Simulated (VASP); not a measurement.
# PbC2 (I4/mmm) in VASP: a series of runs

PbC2 is run at these levels: LDA; tasks: single point.

All numbers are computed with VASP 6.6.1; they aren't measurements. Logs are shortened: lines on timing, memory, paths and dates and some standing lists are left out, and cuts for length are marked.

## (1) The cell of the first run

Symmetry: I4/mmm, No. 139, tetragonal system. Conventional cell: a = 3.999 Å, b = 3.999 Å, c = 6.615 Å, α = 90.00°, β = 90.00°, γ = 90.00°. Pb (site symmetry 4/mmm) has 10 C at 2.68 to 2.90 Å within 3.5 Å. C (site symmetry 4mm) has 1 C at 1.26 Å within 1.7 Å.

## (2) Single point, LDA

The input, INCAR:

```
SYSTEM = PbC2
PREC     = Accurate       ! precision mode
ENCUT    = 910            ! plane-wave cutoff, eV
EDIFF    = 1E-6           ! SCF threshold, eV
ISMEAR   = 0              ! smearing method
SIGMA    = 0.01           ! smearing width, eV
LREAL    = .FALSE.        ! projectors in reciprocal space
LASPH    = .TRUE.         ! aspherical terms in the spheres
NELM     = 120            ! most SCF steps
ALGO     = Normal         ! electronic algorithm
ISIF     = 2              ! what is computed and relaxed
LWAVE    = .FALSE.        ! write WAVECAR
LCHARG   = .FALSE.        ! write CHGCAR
NBANDS   = 18             ! bands
GGA_COMPAT= .FALSE.
```

The input, KPOINTS:

```
Automatic mesh
0
G
  10 10 10
  0 0 0
```

The input, POSCAR:

```
PbC2
1.0
   -1.9996065525      1.9996065525      3.3076065812
    1.9996065525     -1.9996065525      3.3076065812
    1.9996065525      1.9996065525     -3.3076065812
Pb C
1 2
Direct
    0.0000000000      0.0000000000      0.0000000000
    0.5951985574      0.5951985574      0.0000000000
    0.4048014426      0.4048014426      0.0000000000
```

Potentials or basis: VASP PAW LDA potentials, release 64 (Pb_d, C_h).

Run with:

```
cat potpaw_LDA.64/Pb_d/POTCAR potpaw_LDA.64/C_h/POTCAR > POTCAR
mpirun -np 1 vasp_std > vasp.out
```

OUTCAR:

```text
SYSTEM = PbC2
   PREC = Accurate
   ENCUT = 910
   EDIFF = 1E-6
   ISMEAR = 0
   LREAL = .FALSE.
   LASPH = .TRUE.
   NELM = 120
   ISIF = 2

 ion  position               nearest neighbor table
   1  0.000  0.000  0.000-   2 2.68   3 2.68
   2  0.595  0.595  0.000-   3 1.26   1 2.68
   3  0.405  0.405  0.000-   2 1.26   1 2.68

  LATTYP: Found a body centered tetragonal cell.
 ALAT       =     3.9992131050
 C/A-ratio  =     1.6541286970

  Lattice vectors:

 A1 = (  -1.9996065525,   1.9996065525,   3.3076065812)
 A2 = (   1.9996065525,  -1.9996065525,   3.3076065812)
 A3 = (   1.9996065525,   1.9996065525,  -3.3076065812)

Analysis of symmetry for initial positions (statically):
=====================================================================
 Subroutine PRICEL returns:
 Original cell was already a primitive cell.

 Routine SETGRP: Setting up the symmetry group for a
 body centered tetragonal supercell.

 Subroutine GETGRP returns: Found 16 space group operations
 (whereof 16 operations were pure point group operations)
 out of a pool of 16 trial point group operations.

The static configuration has the point symmetry D_4h.

Analysis of symmetry for dynamics (positions and initial velocities):
=====================================================================
 Subroutine PRICEL returns:
 Original cell was already a primitive cell.

 Routine SETGRP: Setting up the symmetry group for a
 body centered tetragonal supercell.

 Subroutine GETGRP returns: Found 16 space group operations
 (whereof 16 operations were pure point group operations)
 out of a pool of 16 trial point group operations.

The dynamic configuration has the point symmetry D_4h.

 Subroutine INISYM returns: Found 16 space group operations
 (whereof 16 operations are pure point group operations),
 and found     1 'primitive' translations

----------------------------------------------------------------------------------------

                                     Primitive cell

  volume of cell :      52.9009

  direct lattice vectors                    reciprocal lattice vectors
    -1.999606552  1.999606552  3.307606581     0.000000000  0.250049191  0.151166709
     1.999606552 -1.999606552  3.307606581     0.250049191  0.000000000  0.151166709
     1.999606552  1.999606552 -3.307606581     0.250049191  0.250049191  0.000000000

[... 77 lines left out ...]
   ISTART =      0    job   : 0-new  1-cont  2-samecut
   ICHARG =      2    charge: 1-file 2-atom 10-const
   ISPIN  =      1    spin polarized calculation?
   LNONCOLLINEAR =      F non collinear calculations
   LSORBIT =      F    spin-orbit coupling
   LASPH  =      T    aspherical Exc in radial PAW
   ENCUT  =  910.0 eV  66.88 Ry    8.18 a.u.  10.70 10.70 10.70*2*pi/ulx,y,z
   NELM   =    120;   NELMIN=  2; NELMDL= -5     # of ELM steps
   EDIFF  = 0.1E-05   stopping-criterion for ELM
   LREAL  =      F    real-space projection
   EDIFFG = 0.1E-04   stopping-criterion for IOM
   NSW    =      0    number of steps for IOM
   IBRION =     -1    ionic relax: 0-MD 1-quasi-New 2-CG
   NFREE  =      0    steps in history (QN), initial steepest desc. (CG)
   ISIF   =      2    stress and relaxation
   ISYM   =      2    0-nonsym 1-usesym 2-fastsym
   POTIM  = 0.5000    time-step for ionic-motion
   TEBEG  =    0.0;   TEEND  =   0.0 temperature during run
   PSTRESS=    0.0 pullay stress
   NELECT =      22.0000    total number of electrons
   NUPDOWN=      -1.0000    fix difference up-down
   EMIN   =  10.00;   EMAX   =-10.00  energy-range for DOS
   EFERMI =   0.00;   METHOD = LEGACY
   ISMEAR =     0;   SIGMA  =   0.01  broadening in eV -4-tet -1-fermi 0-gaus
   EFERMI_NEDOS =   21; number of points for ismear=-14 and -15
   IALGO  =     38    algorithm
   IMIX   =      4    mixing-type and parameters
     AMIX     =   0.40;   BMIX     =  1.00
     AMIX_MAG =   1.60;   BMIX_MAG =  1.00
  volume/ion in A,a.u.               =      17.63       119.00
  Fermi-wavevector in a.u.,A,eV,Ry     =   1.221972  2.309193 20.316446  1.493217
  Thomas-Fermi vector in A             =   2.357136
   LORBIT       =      0    0 simple, 1 ext, 2 COOP (PROOUT), +10 PAW based schemes
   GGA     = CA    functional components
   LHFCALC =     F    Hartree Fock is set to
   AEXX    =    0.0000 exact exchange contribution
   IVDW    =     0    specifies the selected vdW correction
   LEPSILON=     F    determine dielectric tensor
   LRPA    =     F    only Hartree local field effects (RPA)
 non-spin polarized calculation
 Gauss-broadening in eV      SIGMA  =   0.01
  energy-cutoff  :      910.00
  volume of cell :       52.90
 maximum number of plane-waves:      3326
 NGX is ok and might be reduce to    48
   NGX = 21   NGY = 21   NGZ = 21

 number of electron      22.0000001 magnetization

 Free energy of the ion-electron system (eV)
  ---------------------------------------------------
  ext. energy  EPLUGINS =         0.00000000
  ---------------------------------------------------
  free energy    TOTEN  =       -20.33742962 eV

  energy without entropy =      -20.33742962  energy(sigma->0) =      -20.33742962

 E-fermi :   4.7935     XC(G=0): -10.2457

 val. band max:        4.7386055563   @ k =  -0.1000   0.1000   0.1000
 cond. band min:       6.3198632845   @ k =   0.5000   0.0000  -0.0000
 fundamental gap:      1.5812577282
 Fermi energy:         4.7934998786

 k-point     1 :       0.0000    0.0000    0.0000
  band No.  band energies     occupation
      1     -11.6847      2.00000
      2     -11.6165      2.00000
      3     -11.5845      2.00000
      4     -11.5621      2.00000
      5     -11.5621      2.00000
      6      -9.7157      2.00000
[... 481 lines left out ...]
      5     -11.5316      2.00000
      6      -8.7793      2.00000
[... 10 lines left out ...]
     17      15.8269      0.00000
     18      16.6166      0.00000

 [... further k-points ...]
[... 5 lines left out ...]
  --------------------------------------------------------------------------------------
  -------------------------------------------------------------------------------------
  Total        0.0198061      0.0198061      0.1061288      0.0000000     -0.0000000      0.0000000
  in kB        0.5998557      0.5998557      3.2142603      0.0000000     -0.0000000      0.0000000
  external PRESSURE =       1.4713239 kB  Pullay stress =       0.0000000 kB

 VOLUME and BASIS-vectors are now :
 -----------------------------------------------------------------------------
  energy-cutoff  :      910.00
  volume of cell :       52.90
      direct lattice vectors                 reciprocal lattice vectors
    -1.999606552  1.999606552  3.307606581     0.000000000  0.250049191  0.151166709
     1.999606552 -1.999606552  3.307606581     0.250049191  0.000000000  0.151166709
     1.999606552  1.999606552 -3.307606581     0.250049191  0.250049191  0.000000000

 POSITION                                       TOTAL-FORCE (eV/Angst)
 -----------------------------------------------------------------------------------
      0.00000      0.00000      0.00000         0.000000      0.000000     -0.000000
      0.00000      0.00000      3.93737        -0.000000     -0.000000      0.047211
      0.00000      0.00000      2.67785         0.000000      0.000000     -0.047211
 -----------------------------------------------------------------------------------
    total drift:                               -0.000000     -0.000000      0.000000

  FREE ENERGIE OF THE ION-ELECTRON SYSTEM (eV)
  ---------------------------------------------------
  free  energy   TOTEN  =       -20.3374296232 eV

  energy  without entropy=      -20.3374296232  energy(sigma->0) =      -20.33742962
```

stdout:

```text
POSCAR found type information on POSCAR PbC
 POSCAR found :  2 types and       3 ions
 scaLAPACK will be used
 LDA part: xc-table for (Slater(with rela. corr.)+CA(PZ))
 , standard interpolation
 POSCAR, INCAR and KPOINTS ok, starting setup
 FFT: planning ... GRIDC
 FFT: planning ... GRID_SOFT
 FFT: planning ... GRID
 WAVECAR not read
 entering main loop
```

Wall time 4.8 min (1 thread of Intel Xeon Platinum 8488C (Sapphire Rapids), shared host); peak memory 0.39 GiB.

Results:

```
Free energy            : -20.3374 eV
Pressure               : 0.1 GPa
Largest force          : 0.047 eV/Å
Band gap on the k mesh : 1.58 eV (least direct gap 2.23 eV)
```

Forces in eV/Å, atoms in the order of the input:
```
Pb   0.000  0.000  0.000
C    0.000  0.000  0.047
C    0.000  0.000 -0.047
```

Caveat: spin-orbit coupling is left out, which moves the levels of the heavy elements.

## (3) Single point, LDA

This run uses another cell than the first one, of 15.38 Å³/atom.

The input, INCAR:

```
ALGO = Normal
EDIFF = 1E-6
ENCUT = 520
GGA = CA
ISIF = 2
ISMEAR = 0
LASPH = T
LCHARG = T
LELF = T
LREAL = F
LVHAR = T
LWAVE = F
NBANDS = 18
NELM = 80
PREC = Accurate
SIGMA = 0.01
```

The input, KPOINTS:

```
k-points
0
Gamma
  10 10 10
```

The input, POSCAR:

```
PbC2
1.0
   -1.8974205883      1.8974205883      3.2037735125
    1.8974205883     -1.8974205883      3.2037735125
    1.8974205883      1.8974205883     -3.2037735125
Pb C
1 2
Direct
    0.0000000000      0.0000000000      0.0000000000
    0.5977952333      0.5977952333      0.0000000000
    0.4022047667      0.4022047667      0.0000000000
```

Potentials or basis: VASP PAW LDA potentials, release 64 (Pb_d, C).

Run with:

```
cat potpaw_LDA.64/Pb_d/POTCAR potpaw_LDA.64/C/POTCAR > POTCAR
mpirun -np 1 vasp_std > vasp.out
```

It took 2.9 min on 1 thread of Intel Xeon 8259CL, shared host; peak memory 0.18 GiB.

The run converged. Its results:

* Free energy: -20.0856 eV
* Pressure: 12.3 GPa
* Largest force: 0.096 eV/Å
* Band gap on the k mesh: 0.65 eV (least direct gap 1.34 eV)

Forces in eV/Å, atoms in the order of the input:
```
Pb   0.000  0.000  0.000
C    0.000  0.000  0.096
C    0.000  0.000 -0.096
```

Stress tensor (GPa, compression positive):
```
12.23  0.00  0.00
 0.00 12.23  0.00
 0.00  0.00 12.59
```

Levels at points of the mesh, in eV from the valence-band top:
```csv
k point,band 8,band 9,band 10,band 11,band 12,band 13,band 14,band 15
"(0.00, 0.00, 0.00)",-4.51,-3.82,-3.82,-0.26,2.71,2.71,3.32,6.26
"(0.50, 0.00, 0.00)",-4.59,-4.33,-3.26,-0.70,1.28,2.25,2.34,5.24
"(0.50, 0.50, 0.00)",-6.72,-5.96,-5.25,-1.00,0.65,4.74,5.09,5.27
"(0.50, 0.50, 0.50)",-7.15,-4.81,-4.81,-1.41,4.94,5.04,5.04,6.17
```

Caveat: the cell stands under pressure; spin-orbit coupling is left out, which moves the levels of the heavy elements.
